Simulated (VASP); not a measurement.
# BeSe2 (F-43m) in VASP: relaxation of cell and atoms with PBE

Aim: the relaxation of cell and atoms of BeSe2 with PBE.

Program: VASP 6.6.1. These are calculated values, not measurements. Logs are shortened: lines on timing, memory, paths and dates and some standing lists are left out, and cuts for length are marked.

## 1. The cell of the first run

Symmetry: F-43m, No. 216, cubic system. Conventional cell: a = 6.328 Å, b = 6.328 Å, c = 6.328 Å, α = 90.00°, β = 90.00°, γ = 90.00°. Within 3.6 Å of Be (site symmetry -43m) lie 10 Se at 2.74 to 3.16 Å. Se (site symmetry -43m) has 4 Se at 2.74 Å and 6 Be at 3.16 Å within 3.6 Å. Se (site symmetry -43m) has 4 Be at 2.74 Å and 4 Se at 2.74 Å within 3.6 Å.

The cell was generated, and may not be a known phase.

## 2. Relaxation of cell and atoms, PBE

The input, INCAR:

```
ALGO = Normal ; EDIFF = 1E-7
EDIFFG = -0.04 ; ENCUT = 600
GGA = PE ; GGA_COMPAT = F
IBRION = 2 ; ISIF = 3
ISMEAR = 0 ; LASPH = T
LCHARG = F ; LREAL = F
LWAVE = F ; NELM = 120
NELMIN = 4 ; NSW = 90
PREC = Accurate ; SIGMA = 0.1
```

The input, KPOINTS:

```
k-points
0
Gamma
  6 6 6
```

The input, POSCAR:

```
BeSe2
1.0
    0.0000000000      3.1638897760      3.1638897760
    3.1638897760      0.0000000000      3.1638897760
    3.1638897760      3.1638897760      0.0000000000
Be Se
1 2
Direct
    0.7500000000      0.7500000000      0.7500000000
    0.2500000000      0.2500000000      0.2500000000
    0.0000000000      0.0000000000      0.0000000000
```

Potentials or basis: VASP PAW PBE potentials, release 64 (Be, Se).

On the command line:

```sh
$ cat potpaw_PBE.64/Be/POTCAR potpaw_PBE.64/Se/POTCAR > POTCAR
$ mpirun -np 1 vasp_std > vasp.out
```

OUTCAR:

```text
EDIFF = 1E-7
   EDIFFG = -0.04
   ENCUT = 600
   GGA = PE
   IBRION = 2
   ISIF = 3
   ISMEAR = 0
   LASPH = T
   LREAL = F
   NELM = 120
   NELMIN = 4
   NSW = 90
   PREC = Accurate

 ion  position               nearest neighbor table
   1  0.750  0.750  0.750-
   2  0.250  0.250  0.250-   3 2.74   3 2.74   3 2.74   3 2.74
   3  0.000  0.000  0.000-   2 2.74   2 2.74   2 2.74   2 2.74

  LATTYP: Found a face centered cubic cell.
 ALAT       =     6.3277795520

  Lattice vectors:

 A1 = (   0.0000000000,   3.1638897760,   3.1638897760)
 A2 = (   3.1638897760,   0.0000000000,   3.1638897760)
 A3 = (   3.1638897760,   3.1638897760,   0.0000000000)

Analysis of symmetry for initial positions (statically):
=====================================================================
 Subroutine PRICEL returns:
 Original cell was already a primitive cell.

 Routine SETGRP: Setting up the symmetry group for a
 face centered cubic supercell.

 Subroutine GETGRP returns: Found 24 space group operations
 (whereof 24 operations were pure point group operations)
 out of a pool of 48 trial point group operations.

The static configuration has the point symmetry T_d .

Analysis of symmetry for dynamics (positions and initial velocities):
=====================================================================
 Subroutine PRICEL returns:
 Original cell was already a primitive cell.

 Routine SETGRP: Setting up the symmetry group for a
 face centered cubic supercell.

 Subroutine GETGRP returns: Found 24 space group operations
 (whereof 24 operations were pure point group operations)
 out of a pool of 48 trial point group operations.

The dynamic configuration has the point symmetry T_d .

 Subroutine INISYM returns: Found 24 space group operations
 (whereof 24 operations are pure point group operations),
 and found     1 'primitive' translations

----------------------------------------------------------------------------------------

                                     Primitive cell

  volume of cell :      63.3423

  direct lattice vectors                    reciprocal lattice vectors
     0.000000000  3.163889776  3.163889776    -0.158033318  0.158033318  0.158033318
     3.163889776  0.000000000  3.163889776     0.158033318 -0.158033318  0.158033318
[... 145 lines left out ...]
     3.163889776  0.000000000  3.163889776     0.158033318 -0.158033318  0.158033318
     3.163889776  3.163889776  0.000000000     0.158033318  0.158033318 -0.158033318

 POSITION                                       TOTAL-FORCE (eV/Angst)
 -----------------------------------------------------------------------------------
      4.74583      4.74583      4.74583         0.000000      0.000000      0.000000
      1.58194      1.58194      1.58194         0.000000      0.000000      0.000000
      0.00000      0.00000      0.00000        -0.000000     -0.000000     -0.000000
 -----------------------------------------------------------------------------------
    total drift:                                0.000000      0.000000      0.000000

  FREE ENERGIE OF THE ION-ELECTRON SYSTEM (eV)
  ---------------------------------------------------
  free  energy   TOTEN  =        -8.3363965487 eV

  energy  without entropy=       -8.3247626816  energy(sigma->0) =       -8.33057962

--------------------------------------- Ionic step        2  -------------------------------------------

 number of electron      14.0000000 magnetization

 Free energy of the ion-electron system (eV)
  ---------------------------------------------------
  ext. energy  EPLUGINS =         0.00000000
  ---------------------------------------------------
  free energy    TOTEN  =        -8.34401325 eV

  energy without entropy =       -8.33400118  energy(sigma->0) =       -8.33900721

 E-fermi :   4.1261     XC(G=0):  -9.3913

 val. band max:        4.0439200773   @ k =   0.5000   0.3333   0.1667
 cond. band min:       4.1801313516   @ k =  -0.3333   0.3333   0.0000
 fundamental gap:      0.1362112743
 Fermi energy:         4.1261404179

 k-point     1 :       0.0000    0.0000    0.0000
  band No.  band energies     occupation
      1     -11.6623      2.00000
      2      -6.1114      2.00000
      3       0.3440      2.00000
      4       0.3440      2.00000
      5       0.3440      2.00000
      6       2.2475      2.00000
      7       2.2475      2.00000
      8       2.2475      2.00000
      9       3.8973      1.99879
     10       8.1896      0.00000
     11       8.1896      0.00000
[... 197 lines left out ...]
 k-point    16 :      -0.3333    0.5000    0.1667
  band No.  band energies     occupation
      1      -9.6939      2.00000
      2      -9.1819      2.00000
      3      -2.1455      2.00000
      4      -1.8670      2.00000
      5       1.1185      2.00000
      6       2.2420      2.00000
      7       4.2606      0.05722
      8       5.3591      0.00000
      9       7.3630      0.00000
     10       7.7813      0.00000
     11       9.0513      0.00000

------------------------ aborting loop because EDIFF is reached ----------------------------------------

  FORCE on cell =-STRESS in cart. coord.  units (eV):
  Direction    XX          YY          ZZ          XY          YZ          ZX
  --------------------------------------------------------------------------------------
  -------------------------------------------------------------------------------------
  Total       -0.0227343     -0.0227343     -0.0227343     -0.0000000      0.0000000      0.0000000
  in kB       -0.5904571     -0.5904571     -0.5904571     -0.0000000      0.0000000      0.0000000
  external PRESSURE =      -0.5904571 kB  Pullay stress =       0.0000000 kB

 VOLUME and BASIS-vectors are now :
 -----------------------------------------------------------------------------
  energy-cutoff  :      600.00
  volume of cell :       61.69
      direct lattice vectors                 reciprocal lattice vectors
    -0.000000000  3.136107838  3.136107838    -0.159433293  0.159433293  0.159433293
     3.136107838  0.000000000  3.136107838     0.159433293 -0.159433293  0.159433293
     3.136107838  3.136107838  0.000000000     0.159433293  0.159433293 -0.159433293

 POSITION                                       TOTAL-FORCE (eV/Angst)
 -----------------------------------------------------------------------------------
      4.70416      4.70416      4.70416         0.000000     -0.000000      0.000000
      1.56805      1.56805      1.56805         0.000000      0.000000      0.000000
      6.27222      6.27222      6.27222        -0.000000      0.000000     -0.000000
 -----------------------------------------------------------------------------------
    total drift:                                0.000000      0.000000      0.000000

  FREE ENERGIE OF THE ION-ELECTRON SYSTEM (eV)
  ---------------------------------------------------
  free  energy   TOTEN  =        -8.3440132457 eV

  energy  without entropy=       -8.3340011829  energy(sigma->0) =       -8.33900721

 reached required accuracy - stopping structural energy minimisation
```

OSZICAR:

```text
N       E                     dE             d eps       ncg     rms          rms(c)
DAV:   1     0.494477431568E+02    0.49448E+02   -0.62119E+03   352   0.119E+03
DAV:   2    -0.410108180032E+01   -0.53549E+02   -0.51016E+02   443   0.169E+02
DAV:   3    -0.824014484164E+01   -0.41391E+01   -0.39145E+01   507   0.489E+01
[... 16 lines left out ...]
DAV:   4    -0.834406028743E+01    0.41614E-03   -0.10075E-03   404   0.223E-01    0.479E-02
DAV:   5    -0.834401424641E+01    0.46041E-04   -0.22828E-04   410   0.965E-02    0.272E-02
DAV:   6    -0.834401385012E+01    0.39629E-06   -0.11955E-05   394   0.299E-02    0.683E-03
DAV:   7    -0.834401319171E+01    0.65841E-06   -0.34266E-06   454   0.105E-02    0.196E-03
DAV:   8    -0.834401324568E+01   -0.53970E-07   -0.33126E-07   400   0.378E-03
   2 F= -.83440132E+01 E0= -.83390072E+01  d E =-.761670E-02
```

CONTCAR:

```text
BeSe2
   1.00000000000000
    -0.0000000000000000    3.1361078378978933    3.1361078378978933
     3.1361078378978933    0.0000000000000000    3.1361078378978933
     3.1361078378978933    3.1361078378978933    0.0000000000000000
  Be              Se
     1     2
Direct
     0.7500000000000000    0.7500000000000000    0.7500000000000000
     0.2500000000000000    0.2500000000000000    0.2500000000000000
     1.0000000000000000    1.0000000000000000    1.0000000000000000

  0.00000000E+00  0.00000000E+00  0.00000000E+00
  0.00000000E+00  0.00000000E+00  0.00000000E+00
  0.00000000E+00  0.00000000E+00  0.00000000E+00
```

Run time: 33 s. Hardware: 1 thread of Intel Xeon 8481C, shared host; peak memory 0.21 GiB.

What came out:

* Free energy: -8.3440 eV
* Relaxed volume: 20.56 Å³/atom
* Relaxed cell: a = 4.435 Å, b = 4.435 Å, c = 4.435 Å, α = 60.00°, β = 60.00°, γ = 60.00°
* Space group after relaxing (to 0.1 Å): F-43m (No. 216)
* Energy gained by relaxing: 2.5 meV/atom
* Ionic steps: 2
* Pressure after relaxing: -0.1 GPa
* Band gap on the k mesh: zero (bands 7 and 8 overlap by 3.67 eV)

The path:
```
step  energy change (eV)  largest force (eV/Å)  pressure (GPa)  volume (Å³)
   1              0.0000                0.0000           -1.38        63.34
   2             -0.0076                0.0000           -0.06        61.69
```

Final structure:
```
Be Se
1.0
     0.00000    3.13611    3.13611
     3.13611    0.00000    3.13611
     3.13611    3.13611    0.00000
Be Se
1 2
Direct
  0.75000 0.75000 0.75000
  0.25000 0.25000 0.25000
  0.00000 0.00000 0.00000
```

Levels at points of the mesh, in eV from the Fermi level:
| k point | band 5 | band 6 | band 7 | band 8 | band 9 | band 10 |
| --- | --- | --- | --- | --- | --- | --- |
| (0.00, 0.00, 0.00) | -3.78 | -1.88 | -1.88 | -1.88 | -0.23 | 4.06 |
| (0.50, 0.00, 0.00) | -4.67 | -0.90 | -0.90 | 1.26 | 1.56 | 4.19 |
| (0.50, 0.50, 0.00) | -4.25 | -2.67 | 1.79 | 1.79 | 2.72 | 4.31 |

The gap in the log of VASP goes by the Fermi energy; the results here count the filled bands.